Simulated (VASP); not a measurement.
# Cr (Im-3m) in VASP: a series of runs, part 2 of 2

VASP 6.6.1. The steps go on from the part before.

## Step 6: Single point, PBE (15.44 Å³/atom)

This run uses another cell than the first one, of 15.44 Å³/atom.

The input, INCAR:

```
SYSTEM = Cr
PREC = Accurate ; ENCUT = 520
EDIFF = 1E-6 ; ISMEAR = -1
SIGMA = 0.05 ; LREAL = .False.
LASPH = .True. ; NELM = 100
ALGO = Normal ; ISIF = 2
LWAVE = .False. ; LCHARG = .False.
GGA = PE ; NBANDS = 19
```

The input, KPOINTS:

```
Automatic mesh
0
Gamma
  11 11 11
  0 0 0
```

The input, POSCAR:

```
Cr
1.0
    3.1373006862      0.0000000000      0.0000000000
    0.0000000000      3.1373006862      0.0000000000
    0.0000000000      0.0000000000      3.1373006862
Cr
2
Direct
    0.0000000000      0.0000000000      0.0000000000
    0.5000000000      0.5000000000      0.5000000000
```

Potentials or basis: VASP PAW PBE potentials, release 64 (Cr_pv).

On the command line:

```sh
$ cat potpaw_PBE.64/Cr_pv/POTCAR > POTCAR
$ mpirun -np 1 vasp_std > vasp.out
```

OUTCAR:

```text
SYSTEM = Cr
   PREC = Accurate
   ENCUT = 520
   EDIFF = 1E-6
   ISMEAR = -1
   LREAL = .False.
   LASPH = .True.
   NELM = 100
   ISIF = 2
   GGA = PE

 ion  position               nearest neighbor table
   1  0.000  0.000  0.000-   2 2.72   2 2.72   2 2.72   2 2.72   2 2.72   2 2.72   2 2.72   2 2.72

   2  0.500  0.500  0.500-   1 2.72   1 2.72   1 2.72   1 2.72   1 2.72   1 2.72   1 2.72   1 2.72

  LATTYP: Found a simple cubic cell.
 ALAT       =     3.1373006862

  Lattice vectors:

 A1 = (   3.1373006862,   0.0000000000,   0.0000000000)
 A2 = (   0.0000000000,   3.1373006862,   0.0000000000)
 A3 = (   0.0000000000,   0.0000000000,   3.1373006862)

Analysis of symmetry for initial positions (statically):
=====================================================================
 Subroutine PRICEL returns following result:

  LATTYP: Found a body centered cubic cell.
 ALAT       =     3.1373006862

  Lattice vectors:

 A1 = (   1.5686503431,   1.5686503431,  -1.5686503431)
 A2 = (  -1.5686503431,   1.5686503431,   1.5686503431)
 A3 = (   1.5686503431,  -1.5686503431,   1.5686503431)

   2 primitive cells build up your supercell.

 Routine SETGRP: Setting up the symmetry group for a
 simple cubic supercell.

 Subroutine GETGRP returns: Found 48 space group operations
 (whereof 48 operations were pure point group operations)
 out of a pool of 48 trial point group operations.

The static configuration has the point symmetry O_h .

Analysis of symmetry for dynamics (positions and initial velocities):
=====================================================================
 Subroutine PRICEL returns following result:

  LATTYP: Found a body centered cubic cell.
 ALAT       =     3.1373006862

  Lattice vectors:
[... 123 lines left out ...]
   NELECT =      24.0000    total number of electrons
   NUPDOWN=      -1.0000    fix difference up-down
   EMIN   =  10.00;   EMAX   =-10.00  energy-range for DOS
   EFERMI =   0.00;   METHOD = LEGACY
   ISMEAR =    -1;   SIGMA  =   0.05  broadening in eV -4-tet -1-fermi 0-gaus
   EFERMI_NEDOS =   21; number of points for ismear=-14 and -15
   IALGO  =     38    algorithm
   IMIX   =      4    mixing-type and parameters
     AMIX     =   0.40;   BMIX     =  1.00
     AMIX_MAG =   1.60;   BMIX_MAG =  1.00
  volume/ion in A,a.u.               =      15.44       104.19
  Fermi-wavevector in a.u.,A,eV,Ry     =   1.505182  2.844382 30.825002  2.265574
  Thomas-Fermi vector in A             =   2.616064
   LORBIT       =      0    0 simple, 1 ext, 2 COOP (PROOUT), +10 PAW based schemes
   GGA     = PE    functional components
   LHFCALC =     F    Hartree Fock is set to
   AEXX    =    0.0000 exact exchange contribution
   IVDW    =     0    specifies the selected vdW correction
   LEPSILON=     F    determine dielectric tensor
   LRPA    =     F    only Hartree local field effects (RPA)
 non-spin polarized calculation
  energy-cutoff  :      520.00
  volume of cell :       30.88
 maximum number of plane-waves:       849
 NGX is ok and might be reduce to    24
   NGX = 11   NGY = 11   NGZ = 11

 number of electron      24.0000012 magnetization

 Free energy of the ion-electron system (eV)
  ---------------------------------------------------
  ext. energy  EPLUGINS =         0.00000000
  ---------------------------------------------------
  free energy    TOTEN  =       -17.77327505 eV

  energy without entropy =      -17.75584728  energy(sigma->0) =      -17.76456116

 E-fermi :   7.3258     XC(G=0): -12.0717

 val. band max:        7.3205344115   @ k =   0.4545   0.4545   0.0909
 cond. band min:       7.3348173114   @ k =   0.3636   0.0000   0.0000
 fundamental gap:      0.0142828999
 Fermi energy:         7.3257833146

 k-point     1 :       0.0000    0.0000    0.0000
  band No.  band energies     occupation
      1     -35.9356      2.00000
      2     -35.9356      2.00000
      3     -35.9356      2.00000
      4     -35.6838      2.00000
      5     -35.6838      2.00000
      6     -35.6838      2.00000
[... 505 lines left out ...]
      6     -35.7027      2.00000
[... 11 lines left out ...]
     18      11.9126      0.00000
     19      14.3525      0.00000

 [... further k-points ...]

------------------------ aborting loop because EDIFF is reached ----------------------------------------

  FORCE on cell =-STRESS in cart. coord.  units (eV):
  Direction    XX          YY          ZZ          XY          YZ          ZX
  --------------------------------------------------------------------------------------
  -------------------------------------------------------------------------------------
  Total       -7.6694946     -7.6694946     -7.6694946      0.0000000      0.0000000      0.0000000
  in kB     -397.9320263   -397.9320263   -397.9320263      0.0000000      0.0000000      0.0000000
  external PRESSURE =    -397.9320263 kB  Pullay stress =       0.0000000 kB

 VOLUME and BASIS-vectors are now :
 -----------------------------------------------------------------------------
  energy-cutoff  :      520.00
  volume of cell :       30.88
      direct lattice vectors                 reciprocal lattice vectors
     3.137300686  0.000000000  0.000000000     0.318745348  0.000000000  0.000000000
     0.000000000  3.137300686  0.000000000     0.000000000  0.318745348  0.000000000
     0.000000000  0.000000000  3.137300686     0.000000000  0.000000000  0.318745348

 POSITION                                       TOTAL-FORCE (eV/Angst)
 -----------------------------------------------------------------------------------
      0.00000      0.00000      0.00000        -0.000000      0.000000     -0.000000
      1.56865      1.56865      1.56865         0.000000     -0.000000      0.000000
 -----------------------------------------------------------------------------------
    total drift:                                0.000000      0.000000     -0.000000

  FREE ENERGIE OF THE ION-ELECTRON SYSTEM (eV)
  ---------------------------------------------------
  free  energy   TOTEN  =       -17.7732750479 eV

  energy  without entropy=      -17.7558472788  energy(sigma->0) =      -17.76456116
```

OSZICAR:

```text
N       E                     dE             d eps       ncg     rms          rms(c)
DAV:   1     0.241598328203E+03    0.24160E+03   -0.14053E+04  2128   0.146E+03
DAV:   2    -0.133978825405E+02   -0.25500E+03   -0.25001E+03  2167   0.427E+02
DAV:   3    -0.216015017869E+02   -0.82036E+01   -0.80389E+01  2289   0.910E+01
DAV:   4    -0.217477898796E+02   -0.14629E+00   -0.14608E+00  2828   0.110E+01
DAV:   5    -0.217512831699E+02   -0.34933E-02   -0.34902E-02  2535   0.137E+00    0.148E+01
DAV:   6    -0.179168721783E+02    0.38344E+01   -0.23564E+01  2205   0.519E+01    0.383E+00
DAV:   7    -0.177831284235E+02    0.13374E+00   -0.11757E+00  2362   0.118E+01    0.178E+00
DAV:   8    -0.177738291571E+02    0.92993E-02   -0.60635E-02  2632   0.143E+00    0.501E-01
DAV:   9    -0.177733643057E+02    0.46485E-03   -0.27482E-03  2673   0.417E-01    0.929E-02
DAV:  10    -0.177734285247E+02   -0.64219E-04   -0.21020E-03  2284   0.439E-01    0.893E-02
DAV:  11    -0.177732767084E+02    0.15182E-03   -0.80791E-04  2311   0.288E-01    0.817E-03
DAV:  12    -0.177732748916E+02    0.18168E-05   -0.13729E-05  2992   0.269E-02    0.211E-03
DAV:  13    -0.177732750479E+02   -0.15621E-06   -0.23898E-07  1458   0.399E-03
   1 F= -.17773275E+02 E0= -.17764561E+02  d E =-.174278E-01
```

stdout:

```text
POSCAR found type information on POSCAR Cr
 POSCAR found :  1 types and       2 ions
 scaLAPACK will be used
 LDA part: xc-table for (Slater+PW92), standard interpolation
 POSCAR, INCAR and KPOINTS ok, starting setup
 FFT: planning ... GRIDC
 FFT: planning ... GRID_SOFT
 FFT: planning ... GRID
 WAVECAR not read
 entering main loop
```

Run time: 26 s. Hardware: 1 thread of Intel Xeon Platinum 8259CL at 2.50GHz (Skylake/Cascade Lake), shared host; peak memory 0.15 GiB.

What came out:

```
Free energy            : -17.7733 eV
Pressure               : -39.8 GPa
Band gap on the k mesh : zero (bands 12 and 13 overlap by 0.59 eV)
```

Caveat: the cell stands under tension; the run has no spin polarisation.

## Step 7: Overview

```csv
cell,gap on the mesh (eV),pressure (GPa)
"a = 2.919 Å, 2 atoms",none,-16.6
"a = 2.969 Å, 2 atoms",none,-25.0
"a = 3.018 Å, 2 atoms",none,-31.0
"a = 3.065 Å, 2 atoms",none,-35.4
"a = 3.137 Å, 2 atoms",none,-39.8
```

Alike in all rows: task single point; level PBE; potentials or basis VASP PAW PBE potentials, release 64 (Cr_pv); no spin polarisation; k mesh 11 × 11 × 11; cutoff (eV) 520; smearing fermi-dirac 0.05 eV.

Caveats: the cell stands under tension; the run has no spin polarisation.

Total energies depend on the potentials used, so only differences within one code and one set of settings carry meaning.
